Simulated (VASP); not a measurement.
# Al (P6_3/mmc) in VASP: a series of runs

Runs on Al. Level: PBEsol. Tasks: single point.

All numbers are computed with VASP 6.6.1; they aren't measurements. Logs are shortened: lines on timing, memory, paths and dates and some standing lists are left out, and cuts for length are marked.

### 1 The cell of the first run

It takes space group P6_3/mmc (No. 194, hexagonal). The conventional cell has a = 3.049 Å, b = 3.049 Å, c = 4.490 Å, α = 90.00°, β = 90.00°, γ = 120.00°. Within 3.8 Å of Al (site symmetry -6m2) lie 12 Al at 2.85 to 3.05 Å.

This isn't the form of Al at room conditions, which is fcc.

### 2 Single point, PBEsol

Input file INCAR:

```
SYSTEM = Al
ALGO = Normal
EDIFF = 1E-6
ENCUT = 520
GGA = PS
ISIF = 2
ISMEAR = 0
LASPH = .True.
LCHARG = .True.
LELF = .True.
LREAL = .False.
LVHAR = .True.
LWAVE = .False.
NBANDS = 10
NELM = 100
PREC = Accurate
SIGMA = 0.15
```

Input file KPOINTS:

```
k-points
0
Gamma
  18 18 10
  0 0 0
```

Input file POSCAR:

```
Al
1.0
    3.0492000000      0.0000000000      0.0000000000
   -1.5246000000      2.6406846612      0.0000000000
    0.0000000000      0.0000000000      4.4899000000
Al
2
Direct
    0.6666666667      0.3333333333      0.7500000000
    0.3333333333      0.6666666667      0.2500000000
```

Potentials or basis: VASP PAW PBE potentials, release 64 (Al).

Command:

```sh
$ cat potpaw_PBE.64/Al/POTCAR > POTCAR
$ mpirun -np 1 vasp_std > vasp.out
```

OUTCAR:

```text
SYSTEM = Al
   EDIFF = 1E-6
   ENCUT = 520
   GGA = PS
   ISIF = 2
   ISMEAR = 0
   LASPH = .True.
   LREAL = .False.
   NELM = 100
   PREC = Accurate

 ion  position               nearest neighbor table
   1  0.667  0.333  0.750-   2 2.85   2 2.85   2 2.85   2 2.85   2 2.85   2 2.85
   2  0.333  0.667  0.250-   1 2.85   1 2.85   1 2.85   1 2.85   1 2.85   1 2.85

  LATTYP: Found a hexagonal cell.
 ALAT       =     3.0492000000
 C/A-ratio  =     1.4724845861

  Lattice vectors:

 A1 = (   3.0492000000,   0.0000000000,   0.0000000000)
 A2 = (  -1.5246000000,   2.6406846612,   0.0000000000)
 A3 = (   0.0000000000,   0.0000000000,   4.4899000000)

Analysis of symmetry for initial positions (statically):
=====================================================================
 Subroutine PRICEL returns:
 Original cell was already a primitive cell.

 Routine SETGRP: Setting up the symmetry group for a
 hexagonal supercell.

 Subroutine GETGRP returns: Found 24 space group operations
 (whereof 12 operations were pure point group operations)
 out of a pool of 24 trial point group operations.

The static configuration has the point symmetry D_3d.
 The point group associated with its full space group is D_6h.

Analysis of symmetry for dynamics (positions and initial velocities):
=====================================================================
 Subroutine PRICEL returns:
 Original cell was already a primitive cell.

 Routine SETGRP: Setting up the symmetry group for a
 hexagonal supercell.

 Subroutine GETGRP returns: Found 24 space group operations
 (whereof 12 operations were pure point group operations)
 out of a pool of 24 trial point group operations.

The dynamic configuration has the point symmetry D_3d.
 The point group associated with its full space group is D_6h.

 Subroutine INISYM returns: Found 24 space group operations
 (whereof 12 operations are pure point group operations),
 and found     1 'primitive' translations

----------------------------------------------------------------------------------------

                                     Primitive cell

  volume of cell :      36.1526

  direct lattice vectors                    reciprocal lattice vectors
     3.049200000  0.000000000  0.000000000     0.327954873  0.189344834  0.000000000
    -1.524600000  2.640684661  0.000000000     0.000000000  0.378689669  0.000000000
     0.000000000  0.000000000  4.489900000     0.000000000  0.000000000  0.222722110

  length of vectors
     3.049200000  3.049200000  4.489900000     0.378689669  0.378689669  0.222722110

  position of ions in fractional coordinates (direct lattice)
     0.666666667  0.333333333  0.750000000
     0.333333333  0.666666667  0.250000000

  ion indices of the primitive-cell ions
   primitive index   ion index
                 1           1
                 2           2

----------------------------------------------------------------------------------------

 KPOINTS: k-points

Automatic generation of k-mesh.
 Grid dimensions read from file:
 generate k-points for:   18   18   10

 Generating k-lattice:

  Cartesian coordinates                     Fractional coordinates (reciprocal lattice)
     0.018219715  0.010519157  0.000000000     0.055555556  0.000000000  0.000000000
     0.000000000  0.021038315  0.000000000     0.000000000  0.055555556  0.000000000
     0.000000000  0.000000000  0.022272211     0.000000000  0.000000000  0.100000000

  Length of vectors
     0.021038315  0.021038315  0.022272211

  Shift w.r.t. Gamma in fractional coordinates (k-lattice)
     0.000000000  0.000000000  0.000000000

 Subroutine IBZKPT returns following result:
 ===========================================

 Found    222 irreducible k-points:

 Following reciprocal coordinates:
            Coordinates               Weight
  0.000000  0.000000  0.000000      1.000000
  0.055556  0.000000  0.000000      6.000000
  0.111111  0.000000  0.000000      6.000000
  0.166667  0.000000  0.000000      6.000000
  0.222222  0.000000  0.000000      6.000000
  0.277778  0.000000  0.000000      6.000000
[... 16 lines left out ...]
  0.333333  0.111111  0.000000     12.000000
  0.388889  0.111111  0.000000     12.000000
 [... further k-points ...]
   k-points           NKPTS =    222   k-points in BZ     NKDIM =    222   number of bands    NBANDS=     10
   number of dos      NEDOS =    301   number of ions     NIONS =      2
   total plane-waves  NPLWV =  20736
   dimension x,y,z NGX =    24 NGY =   24 NGZ =   36
   dimension x,y,z NGXF=    48 NGYF=   48 NGZF=   72
   ions per type =               2
   NGX,Y,Z   is equivalent  to a cutoff of  13.09, 13.09, 13.33 a.u.
   NGXF,Y,Z  is equivalent  to a cutoff of  26.17, 26.17, 26.66 a.u.
 SYSTEM =  Al
   PREC   = accura    normal or accurate (medium, high low for compatibility)
   ISTART =      0    job   : 0-new  1-cont  2-samecut
   ICHARG =      2    charge: 1-file 2-atom 10-const
   ISPIN  =      1    spin polarized calculation?
   LNONCOLLINEAR =      F non collinear calculations
   LSORBIT =      F    spin-orbit coupling
   LASPH  =      T    aspherical Exc in radial PAW
   ENCUT  =  520.0 eV  38.22 Ry    6.18 a.u.   5.67  5.67  8.35*2*pi/ulx,y,z
   NELM   =    100;   NELMIN=  2; NELMDL= -5     # of ELM steps
   EDIFF  = 0.1E-05   stopping-criterion for ELM
   LREAL  =      F    real-space projection
   EDIFFG = 0.1E-04   stopping-criterion for IOM
   NSW    =      0    number of steps for IOM
   IBRION =     -1    ionic relax: 0-MD 1-quasi-New 2-CG
   NFREE  =      0    steps in history (QN), initial steepest desc. (CG)
   ISIF   =      2    stress and relaxation
   ISYM   =      2    0-nonsym 1-usesym 2-fastsym
   POTIM  = 0.5000    time-step for ionic-motion
   TEBEG  =    0.0;   TEEND  =   0.0 temperature during run
   PSTRESS=    0.0 pullay stress
   NELECT =       6.0000    total number of electrons
   NUPDOWN=      -1.0000    fix difference up-down
   EMIN   =  10.00;   EMAX   =-10.00  energy-range for DOS
   EFERMI =   0.00;   METHOD = LEGACY
   ISMEAR =     0;   SIGMA  =   0.15  broadening in eV -4-tet -1-fermi 0-gaus
   EFERMI_NEDOS =   21; number of points for ismear=-14 and -15
   IALGO  =     38    algorithm
   IMIX   =      4    mixing-type and parameters
     AMIX     =   0.40;   BMIX     =  1.00
     AMIX_MAG =   1.60;   BMIX_MAG =  1.00
  volume/ion in A,a.u.               =      18.08       121.98
  Fermi-wavevector in a.u.,A,eV,Ry     =   0.899661  1.700113 11.012417  0.809390
  Thomas-Fermi vector in A             =   2.022522
   LORBIT       =      0    0 simple, 1 ext, 2 COOP (PROOUT), +10 PAW based schemes
   GGA     = PS    functional components
   LHFCALC =     F    Hartree Fock is set to
   AEXX    =    0.0000 exact exchange contribution
   IVDW    =     0    specifies the selected vdW correction
   LEPSILON=     F    determine dielectric tensor
   LRPA    =     F    only Hartree local field effects (RPA)
 non-spin polarized calculation
 Gauss-broadening in eV      SIGMA  =   0.15
  energy-cutoff  :      520.00
  volume of cell :       36.15
 maximum number of plane-waves:      1000
 NGX is ok and might be reduce to    24
   NGX = 11   NGY = 11   NGZ = 17

 number of electron       6.0000000 magnetization

 Free energy of the ion-electron system (eV)
  ---------------------------------------------------
  ext. energy  EPLUGINS =         0.00000000
  ---------------------------------------------------
  free energy    TOTEN  =        -8.00508346 eV

  energy without entropy =       -7.99453718  energy(sigma->0) =       -7.99981032

 E-fermi :   7.0153     XC(G=0):  -9.9249

 val. band max:        7.0102034645   @ k =   0.2778   0.2222   0.0000
 cond. band min:       7.0194503959   @ k =   0.1111   0.0000   0.2000
 fundamental gap:      0.0092469315
 Fermi energy:         7.0152747044

 k-point     1 :       0.0000    0.0000    0.0000
  band No.  band energies     occupation
      1      -3.4938      2.00000
      2       3.3710      2.00000
      3       4.0245      2.00000
      4      15.2781      0.00000
      5      15.2781      0.00000
      6      16.2533      0.00000
      7      16.2533      0.00000
      8      18.7137      0.00000
      9      18.9409      0.00000
     10      21.2075      0.00000

 k-point     2 :       0.0556    0.0000    0.0000
  band No.  band energies     occupation
      1      -3.4284      2.00000
      2       3.4313      2.00000
      3       4.0887      2.00000
      4      14.1771      0.00000
      5      14.6769      0.00000
      6      16.1467      0.00000
      7      16.9669      0.00000
      8      19.2496      0.00000
      9      19.6705      0.00000
     10      20.1233      0.00000

 k-point     3 :       0.1111    0.0000    0.0000
  band No.  band energies     occupation
      1      -3.2325      2.00000
      2       3.6123      2.00000
      3       4.2808      2.00000
      4      12.4261      0.00000
      5      13.8645      0.00000
      6      15.5268      0.00000
      7      18.1070      0.00000
      8      18.5144      0.00000
      9      19.0338      0.00000
     10      20.1977      0.00000

 k-point     4 :       0.1667    0.0000    0.0000
  band No.  band energies     occupation
      1      -2.9065      2.00000
      2       3.9137      2.00000
      3       4.5985      2.00000
      4      10.6405      0.00000
      5      13.1340      0.00000
      6      14.8089      0.00000
      7      16.8382      0.00000
      8      17.5427      0.00000
      9      19.1484      0.00000
     10      19.5636      0.00000
[... 222 lines left out ...]
 k-point    22 :       0.2778    0.1111    0.0000
  band No.  band energies     occupation
      1      -0.9668      2.00000
      2       5.7029      2.00000
      3       5.7125      2.00000
      4       6.6984      1.99719
      5       9.2195      0.00000
      6      12.2754      0.00000
      7      13.1708      0.00000
      8      15.8601      0.00000
      9      15.9677      0.00000
     10      16.2417      0.00000

 k-point    23 :       0.3333    0.1111    0.0000
  band No.  band energies     occupation
      1      -0.1361      2.00000
      2       4.4098      2.00000
      3       6.4792      2.00000
      4       7.3522      0.00149
      5       8.9317      0.00000
      6      10.9422      0.00000
      7      11.8495      0.00000
      8      15.5250      0.00000
      9      15.6793      0.00000
     10      15.9676      0.00000

 k-point    24 :       0.3889    0.1111    0.0000
  band No.  band energies     occupation
      1       0.8090      2.00000
      2       3.1274      2.00000
      3       7.3268      0.00331
      4       8.1321      0.00000
      5       8.8359      0.00000
      6       9.7493      0.00000
      7      10.6482      0.00000
      8      15.3271      0.00000
      9      15.5046      0.00000
     10      15.8025      0.00000

 [... further k-points ...]

------------------------ aborting loop because EDIFF is reached ----------------------------------------

  FORCE on cell =-STRESS in cart. coord.  units (eV):
  Direction    XX          YY          ZZ          XY          YZ          ZX
  --------------------------------------------------------------------------------------
  -------------------------------------------------------------------------------------
  Total       -1.5983469     -1.5983469     -0.5851660      0.0000000     -0.0000000      0.0000000
  in kB      -70.8341193    -70.8341193    -25.9328684      0.0000000     -0.0000000      0.0000000
  external PRESSURE =     -55.8670357 kB  Pullay stress =       0.0000000 kB

 VOLUME and BASIS-vectors are now :
 -----------------------------------------------------------------------------
  energy-cutoff  :      520.00
  volume of cell :       36.15
      direct lattice vectors                 reciprocal lattice vectors
     3.049200000  0.000000000  0.000000000     0.327954873  0.189344834  0.000000000
    -1.524600000  2.640684661  0.000000000     0.000000000  0.378689669  0.000000000
     0.000000000  0.000000000  4.489900000     0.000000000  0.000000000  0.222722110

 POSITION                                       TOTAL-FORCE (eV/Angst)
 -----------------------------------------------------------------------------------
      1.52460      0.88023      3.36742         0.000000     -0.000000      0.000000
     -0.00000      1.76046      1.12247        -0.000000      0.000000      0.000000
 -----------------------------------------------------------------------------------
    total drift:                                0.000000     -0.000000     -0.000000

  FREE ENERGIE OF THE ION-ELECTRON SYSTEM (eV)
  ---------------------------------------------------
  free  energy   TOTEN  =        -8.0050834559 eV

  energy  without entropy=       -7.9945371821  energy(sigma->0) =       -7.99981032
```

Run time: 18 s. Hardware: 1 thread of Intel Xeon 6975P-C (Granite Rapids), shared host; peak memory 0.19 GiB.

What came out:

```yaml
Free_energy: -8.0051 eV
Pressure: -5.6 GPa
Band_gap_on_the_k_mesh: zero (bands 3 and 4 overlap by 8.62 eV)
```

Caveat: the cell stands under tension; the PAW data sets were made with another functional, which shifts forces and pressure a little.

### 3 Single point, PBEsol

Input file INCAR:

```
PREC = Accurate ; ENCUT = 520
EDIFF = 1E-7 ; ISMEAR = 0
SIGMA = 0.15 ; LREAL = F
LASPH = T ; NELM = 100
ALGO = Fast ; ISIF = 2
LWAVE = F ; LCHARG = F
GGA = PS ; NBANDS = 10
```

Input file KPOINTS:

```
regular mesh
0
Gamma
  18 18 10
```

Input file POSCAR:

```
Al
1.0
    2.9295000000      0.0000000000      0.0000000000
   -1.4647500000      2.5370214204      0.0000000000
    0.0000000000      0.0000000000      4.8609000000
Al
2
Direct
    0.6666666667      0.3333333333      0.7500000000
    0.3333333333      0.6666666667      0.2500000000
```

Potentials or basis: VASP PAW PBE potentials, release 64 (Al).

Command:

```sh
$ cat potpaw_PBE.64/Al/POTCAR > POTCAR
$ mpirun -np 1 vasp_std > vasp.out
```

Run time: 24 s. Hardware: 1 thread of Intel Xeon 6975P-C (Granite Rapids), shared host; peak memory 0.19 GiB.

It converged, with:

| Item | Value |
| --- | --- |
| Free energy | -8.0440 eV |
| Pressure | -6.3 GPa |
| Band gap on the k mesh | zero (bands 3 and 4 overlap by 6.93 eV) |

Stress tensor (GPa, compression positive):
```
-6.30  0.00  0.00
 0.00 -6.30  0.00
 0.00  0.00 -6.40
```

Levels at points of the mesh, in eV from the Fermi level:
| k point | band 1 | band 2 | band 3 | band 4 | band 5 | band 6 | band 7 | band 8 |
| --- | --- | --- | --- | --- | --- | --- | --- | --- |
| (0.00, 0.00, 0.00) | -10.50 | -4.43 | -4.29 | 10.08 | 10.08 | 10.66 | 10.66 | 11.46 |
| (0.50, 0.00, 0.00) | -5.00 | -4.73 | 0.63 | 0.86 | 1.41 | 1.59 | 5.38 | 6.93 |
| (0.00, 0.00, 0.50) | -8.95 | -8.95 | 2.99 | 2.99 | 11.35 | 11.35 | 11.35 | 11.35 |
| (0.50, 0.00, 0.50) | -3.62 | -3.62 | -3.07 | -3.07 | 6.73 | 6.73 | 7.37 | 7.37 |

Caveat: the cell stands under tension; the PAW data sets were made with another functional, which shifts forces and pressure a little.

### 4 Single point, PBEsol

Input file INCAR:

```
ALGO     = Normal         # electronic algorithm
EDIFF    = 1E-7           # SCF threshold, eV
ENCUT    = 520            # plane-wave cutoff, eV
GGA      = PS             # functional
ISIF     = 2              # what is computed and relaxed
ISMEAR   = 0              # smearing method
LASPH    = True           # aspherical terms in the spheres
LCHARG   = True           # write CHGCAR
LELF     = True           # ELF
LREAL    = False          # projectors in reciprocal space
LVHAR    = True         
LWAVE    = False          # write WAVECAR
NBANDS   = 10             # bands
NELM     = 100            # most SCF steps
PREC     = Accurate       # precision mode
SIGMA    = 0.15           # smearing width, eV
```

Input file KPOINTS:

```
k-points
0
Gamma
  18 18 10
```

Input file POSCAR:

```
Al
1.0
    2.8896000000      0.0000000000      0.0000000000
   -1.4448000000      2.5024670068      0.0000000000
    0.0000000000      0.0000000000      5.0094000000
Al
2
Direct
    0.6666666667      0.3333333333      0.7500000000
    0.3333333333      0.6666666667      0.2500000000
```

Command:

```sh
$ cat potpaw_PBE.64/Al/POTCAR > POTCAR
$ mpirun -np 1 vasp_std > vasp.out
```

It took 24 s on 1 thread of Intel Xeon 6975P-C (Granite Rapids), shared host; peak memory 0.19 GiB.

It converged, with:

```yaml
Free_energy: -8.0386 eV
Pressure: -6.3 GPa
Band_gap_on_the_k_mesh: zero (bands 3 and 4 overlap by 6.53 eV)
```

Stress tensor (GPa, compression positive):
```
-5.96  0.00  0.00
 0.00 -5.96  0.00
 0.00  0.00 -6.95
```

Levels at points of the mesh, in eV from the Fermi level:
```csv
k point,band 1,band 2,band 3,band 4,band 5,band 6,band 7,band 8
"(0.00, 0.00, 0.00)",-10.48,-4.92,-4.46,10.75,10.75,10.77,11.19,11.19
"(0.50, 0.00, 0.00)",-4.78,-4.59,0.50,0.66,1.12,1.57,5.87,7.34
"(0.00, 0.00, 0.50)",-9.01,-9.01,2.27,2.27,11.92,11.92,11.92,11.92
"(0.50, 0.00, 0.50)",-3.53,-3.53,-2.97,-2.97,7.14,7.14,7.25,7.25
```

Caveat: the cell stands under tension; the PAW data sets were made with another functional, which shifts forces and pressure a little.

(Part 1 of 2 ends here.)

The gap in the log of VASP goes by the Fermi energy; the results here count the filled bands.